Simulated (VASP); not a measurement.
# AgBr (Fm-3m) in VASP: single point with LDA

Aim: the single point of AgBr with LDA.

Everything below comes from runs of VASP 6.6.1. Logs are shortened: lines on timing, memory, paths and dates and some standing lists are left out, and cuts for length are marked.

**1. The cell of the first run**

Symmetry: Fm-3m, No. 225, cubic system. Conventional cell: a = 5.740 Å, b = 5.740 Å, c = 5.740 Å, α = 90.00°, β = 90.00°, γ = 90.00°. Ag (site symmetry m-3m) has 6 Br at 2.87 Å within 3.8 Å. Within 3.8 Å of Br (site symmetry m-3m) lie 6 Ag at 2.87 Å.

**2. Single point, LDA**

The input, INCAR:

```
PREC = Accurate ; ENCUT = 500
EDIFF = 1E-6 ; ISMEAR = 0
SIGMA = 0.01 ; LREAL = False
LASPH = True ; NELM = 120
ALGO = Normal ; ISIF = 2
LWAVE = False ; LCHARG = False
NBANDS = 16 ; GGA_COMPAT = False
```

The input, KPOINTS:

```
regular mesh
0
Gamma
  4 4 4
```

The input, POSCAR:

```
AgBr
1.0
    0.0000000000      2.8701500000      2.8701500000
    2.8701500000      0.0000000000      2.8701500000
    2.8701500000      2.8701500000      0.0000000000
Ag Br
1 1
Direct
    0.0000000000      0.0000000000      0.0000000000
    0.5000000000      0.5000000000      0.5000000000
```

Potentials or basis: VASP PAW LDA potentials, release 64 (Ag, Br).

On the command line:

```bash
cat potpaw_LDA.64/Ag/POTCAR potpaw_LDA.64/Br/POTCAR > POTCAR
mpirun -np 1 vasp_std > vasp.out
```

OUTCAR:

```text
PREC = Accurate
   ENCUT = 500
   EDIFF = 1E-6
   ISMEAR = 0
   LREAL = False
   LASPH = True
   NELM = 120
   ISIF = 2

 ion  position               nearest neighbor table
   1  0.000  0.000  0.000-   2 2.87   2 2.87   2 2.87   2 2.87   2 2.87   2 2.87
   2  0.500  0.500  0.500-   1 2.87   1 2.87   1 2.87   1 2.87   1 2.87   1 2.87

  LATTYP: Found a face centered cubic cell.
 ALAT       =     5.7403000000

  Lattice vectors:

 A1 = (   0.0000000000,   2.8701500000,   2.8701500000)
 A2 = (   2.8701500000,   0.0000000000,   2.8701500000)
 A3 = (   2.8701500000,   2.8701500000,   0.0000000000)

Analysis of symmetry for initial positions (statically):
=====================================================================
 Subroutine PRICEL returns:
 Original cell was already a primitive cell.

 Routine SETGRP: Setting up the symmetry group for a
 face centered cubic supercell.

 Subroutine GETGRP returns: Found 48 space group operations
 (whereof 48 operations were pure point group operations)
 out of a pool of 48 trial point group operations.

The static configuration has the point symmetry O_h .

Analysis of symmetry for dynamics (positions and initial velocities):
=====================================================================
 Subroutine PRICEL returns:
 Original cell was already a primitive cell.

 Routine SETGRP: Setting up the symmetry group for a
 face centered cubic supercell.

 Subroutine GETGRP returns: Found 48 space group operations
 (whereof 48 operations were pure point group operations)
 out of a pool of 48 trial point group operations.

The dynamic configuration has the point symmetry O_h .

 Subroutine INISYM returns: Found 48 space group operations
 (whereof 48 operations are pure point group operations),
 and found     1 'primitive' translations

----------------------------------------------------------------------------------------

                                     Primitive cell

  volume of cell :      47.2872

  direct lattice vectors                    reciprocal lattice vectors
     0.000000000  2.870150000  2.870150000    -0.174206923  0.174206923  0.174206923
     2.870150000  0.000000000  2.870150000     0.174206923 -0.174206923  0.174206923
     2.870150000  2.870150000  0.000000000     0.174206923  0.174206923 -0.174206923

  length of vectors
     4.059005056  4.059005056  4.059005056     0.301735242  0.301735242  0.301735242

  position of ions in fractional coordinates (direct lattice)
     0.000000000  0.000000000  0.000000000
     0.500000000  0.500000000  0.500000000

  ion indices of the primitive-cell ions
   primitive index   ion index
                 1           1
                 2           2

----------------------------------------------------------------------------------------

 KPOINTS: regular mesh

Automatic generation of k-mesh.
 Grid dimensions read from file:
 generate k-points for:    4    4    4

 Generating k-lattice:

  Cartesian coordinates                     Fractional coordinates (reciprocal lattice)
    -0.043551731  0.043551731  0.043551731     0.250000000  0.000000000  0.000000000
     0.043551731 -0.043551731  0.043551731     0.000000000  0.250000000  0.000000000
     0.043551731  0.043551731 -0.043551731     0.000000000  0.000000000  0.250000000

  Length of vectors
     0.075433810  0.075433810  0.075433810

  Shift w.r.t. Gamma in fractional coordinates (k-lattice)
     0.000000000  0.000000000  0.000000000

 Subroutine IBZKPT returns following result:
 ===========================================

 Found      8 irreducible k-points:

 Following reciprocal coordinates:
            Coordinates               Weight
  0.000000  0.000000  0.000000      1.000000
  0.250000  0.000000  0.000000      8.000000
  0.500000  0.000000  0.000000      4.000000
  0.250000  0.250000  0.000000      6.000000
  0.500000  0.250000  0.000000     24.000000
 -0.250000  0.250000  0.000000     12.000000
  0.500000  0.500000  0.000000      3.000000
 -0.250000  0.500000  0.250000      6.000000
   k-points           NKPTS =      8   k-points in BZ     NKDIM =      8   number of bands    NBANDS=     16
   number of dos      NEDOS =    301   number of ions     NIONS =      2
   total plane-waves  NPLWV =  27000
   dimension x,y,z NGX =    30 NGY =   30 NGZ =   30
   dimension x,y,z NGXF=    60 NGYF=   60 NGZF=   60
   ions per type =               1   1
   NGX,Y,Z   is equivalent  to a cutoff of  12.29, 12.29, 12.29 a.u.
   NGXF,Y,Z  is equivalent  to a cutoff of  24.57, 24.57, 24.57 a.u.
 SYSTEM =  unknown system
   PREC   = accura    normal or accurate (medium, high low for compatibility)
   ISTART =      0    job   : 0-new  1-cont  2-samecut
   ICHARG =      2    charge: 1-file 2-atom 10-const
   ISPIN  =      1    spin polarized calculation?
   LNONCOLLINEAR =      F non collinear calculations
   LSORBIT =      F    spin-orbit coupling
   LASPH  =      T    aspherical Exc in radial PAW
   ENCUT  =  500.0 eV  36.75 Ry    6.06 a.u.   7.40  7.40  7.40*2*pi/ulx,y,z
   NELM   =    120;   NELMIN=  2; NELMDL= -5     # of ELM steps
   EDIFF  = 0.1E-05   stopping-criterion for ELM
   LREAL  =      F    real-space projection
   EDIFFG = 0.1E-04   stopping-criterion for IOM
   NSW    =      0    number of steps for IOM
   IBRION =     -1    ionic relax: 0-MD 1-quasi-New 2-CG
   NFREE  =      0    steps in history (QN), initial steepest desc. (CG)
   ISIF   =      2    stress and relaxation
   ISYM   =      2    0-nonsym 1-usesym 2-fastsym
   POTIM  = 0.5000    time-step for ionic-motion
   TEBEG  =    0.0;   TEEND  =   0.0 temperature during run
   PSTRESS=    0.0 pullay stress
   NELECT =      18.0000    total number of electrons
   NUPDOWN=      -1.0000    fix difference up-down
   EMIN   =  10.00;   EMAX   =-10.00  energy-range for DOS
   EFERMI =   0.00;   METHOD = LEGACY
   ISMEAR =     0;   SIGMA  =   0.01  broadening in eV -4-tet -1-fermi 0-gaus
   EFERMI_NEDOS =   21; number of points for ismear=-14 and -15
   IALGO  =     38    algorithm
   IMIX   =      4    mixing-type and parameters
     AMIX     =   0.40;   BMIX     =  1.00
     AMIX_MAG =   1.60;   BMIX_MAG =  1.00
  volume/ion in A,a.u.               =      23.64       159.55
  Fermi-wavevector in a.u.,A,eV,Ry     =   1.186454  2.242074 19.152570  1.407674
  Thomas-Fermi vector in A             =   2.322627
   LORBIT       =      0    0 simple, 1 ext, 2 COOP (PROOUT), +10 PAW based schemes
   GGA     = CA    functional components
   LHFCALC =     F    Hartree Fock is set to
   AEXX    =    0.0000 exact exchange contribution
   IVDW    =     0    specifies the selected vdW correction
   LEPSILON=     F    determine dielectric tensor
   LRPA    =     F    only Hartree local field effects (RPA)
 non-spin polarized calculation
 Gauss-broadening in eV      SIGMA  =   0.01
  energy-cutoff  :      500.00
  volume of cell :       47.29
 maximum number of plane-waves:      1243
 NGX is ok and might be reduce to    30
   NGX = 15   NGY = 15   NGZ = 15

 number of electron      18.0000002 magnetization

 Free energy of the ion-electron system (eV)
  ---------------------------------------------------
  ext. energy  EPLUGINS =         0.00000000
  ---------------------------------------------------
  free energy    TOTEN  =        -6.33161928 eV

  energy without entropy =       -6.33161928  energy(sigma->0) =       -6.33161928

 E-fermi :   3.5682     XC(G=0): -10.2704

 val. band max:        3.5071480724   @ k =   0.5000   0.0000   0.0000
 cond. band min:       3.9068409073   @ k =   0.0000   0.0000   0.0000
 fundamental gap:      0.3996928349
 Fermi energy:         3.5681830035

 k-point     1 :       0.0000    0.0000    0.0000
  band No.  band energies     occupation
      1     -11.5797      2.00000
      2       0.6279      2.00000
      3       0.6279      2.00000
      4       0.6279      2.00000
      5       0.6288      2.00000
      6       0.6288      2.00000
[... 8 lines left out ...]
     15      15.0124      0.00000
     16      15.0124      0.00000

 k-point     2 :       0.2500    0.0000    0.0000
  band No.  band energies     occupation
      1     -11.3611      2.00000
      2      -0.7240      2.00000
      3      -0.2618      2.00000
      4      -0.2618      2.00000
      5       0.7817      2.00000
      6       0.7817      2.00000
[... 8 lines left out ...]
     15      14.7701      0.00000
     16      14.7701      0.00000

 k-point     3 :       0.5000    0.0000    0.0000
  band No.  band energies     occupation
      1     -11.1202      2.00000
      2      -1.8555      2.00000
      3      -0.7251      2.00000
      4      -0.7251      2.00000
      5       0.9439      2.00000
      6       0.9439      2.00000
[... 8 lines left out ...]
     15      16.6394      0.00000
     16      16.6394      0.00000

 k-point     4 :       0.2500    0.2500    0.0000
  band No.  band energies     occupation
      1     -11.3148      2.00000
      2      -1.0222      2.00000
      3       0.4042      2.00000
      4       0.4042      2.00000
      5       0.4842      2.00000
      6       0.7106      2.00000
[... 8 lines left out ...]
     15      17.1218      0.00000
     16      18.1993      0.00000

 k-point     5 :       0.5000    0.2500    0.0000
  band No.  band energies     occupation
      1     -11.1059      2.00000
      2      -1.2152      2.00000
      3      -0.5773      2.00000
      4      -0.3604      2.00000
      5       0.7679      2.00000
      6       0.9860      2.00000
[... 8 lines left out ...]
     15      17.2239      0.00000
     16      18.0962      0.00000

 k-point     6 :      -0.2500    0.2500    0.0000
  band No.  band energies     occupation
      1     -11.1555      2.00000
      2      -1.3670      2.00000
      3      -0.6517      2.00000
      4      -0.2824      2.00000
      5       0.8590      2.00000
      6       0.9301      2.00000
[... 8 lines left out ...]
     15      16.9345      0.00000
     16      17.6303      0.00000

 k-point     7 :       0.5000    0.5000    0.0000
  band No.  band energies     occupation
      1     -11.0898      2.00000
      2      -0.8333      2.00000
      3       0.3423      2.00000
      4       0.6534      2.00000
      5       0.6534      2.00000
      6       0.7936      2.00000
[... 8 lines left out ...]
     15      18.3865      0.00000
     16      18.3865      0.00000

 k-point     8 :      -0.2500    0.5000    0.2500
  band No.  band energies     occupation
      1     -11.0569      2.00000
      2      -0.7577      2.00000
      3      -0.5062      2.00000
      4      -0.5062      2.00000
      5       1.0516      2.00000
      6       1.0578      2.00000
[... 8 lines left out ...]
     15      16.1465      0.00000
     16      18.3489      0.00000

------------------------ aborting loop because EDIFF is reached ----------------------------------------

  FORCE on cell =-STRESS in cart. coord.  units (eV):
  Direction    XX          YY          ZZ          XY          YZ          ZX
  --------------------------------------------------------------------------------------
  -------------------------------------------------------------------------------------
  Total       -1.1299147     -1.1299147     -1.1299147      0.0000000     -0.0000000     -0.0000000
  in kB      -38.2835720    -38.2835720    -38.2835720      0.0000000     -0.0000000     -0.0000000
  external PRESSURE =     -38.2835720 kB  Pullay stress =       0.0000000 kB

 VOLUME and BASIS-vectors are now :
 -----------------------------------------------------------------------------
  energy-cutoff  :      500.00
  volume of cell :       47.29
      direct lattice vectors                 reciprocal lattice vectors
     0.000000000  2.870150000  2.870150000    -0.174206923  0.174206923  0.174206923
     2.870150000  0.000000000  2.870150000     0.174206923 -0.174206923  0.174206923
     2.870150000  2.870150000  0.000000000     0.174206923  0.174206923 -0.174206923

 POSITION                                       TOTAL-FORCE (eV/Angst)
 -----------------------------------------------------------------------------------
      0.00000      0.00000      0.00000         0.000000     -0.000000      0.000000
      2.87015      2.87015      2.87015        -0.000000      0.000000     -0.000000
 -----------------------------------------------------------------------------------
    total drift:                               -0.000000      0.000000      0.000000

  FREE ENERGIE OF THE ION-ELECTRON SYSTEM (eV)
  ---------------------------------------------------
  free  energy   TOTEN  =        -6.3316192826 eV

  energy  without entropy=       -6.3316192826  energy(sigma->0) =       -6.33161928
```

Wall time 5.4 s (1 thread of AMD EPYC 7R43 (Zen 3), shared host); peak memory 0.11 GiB.

Results:

| Quantity | Value |
| --- | --- |
| Free energy | -6.3316 eV |
| Pressure | -3.8 GPa |
| Band gap on the k mesh | 0.40 eV (least direct gap 2.32 eV) |

Caveat: the k points lie up to 0.47 Å⁻¹ apart. A k mesh can miss the band edges.
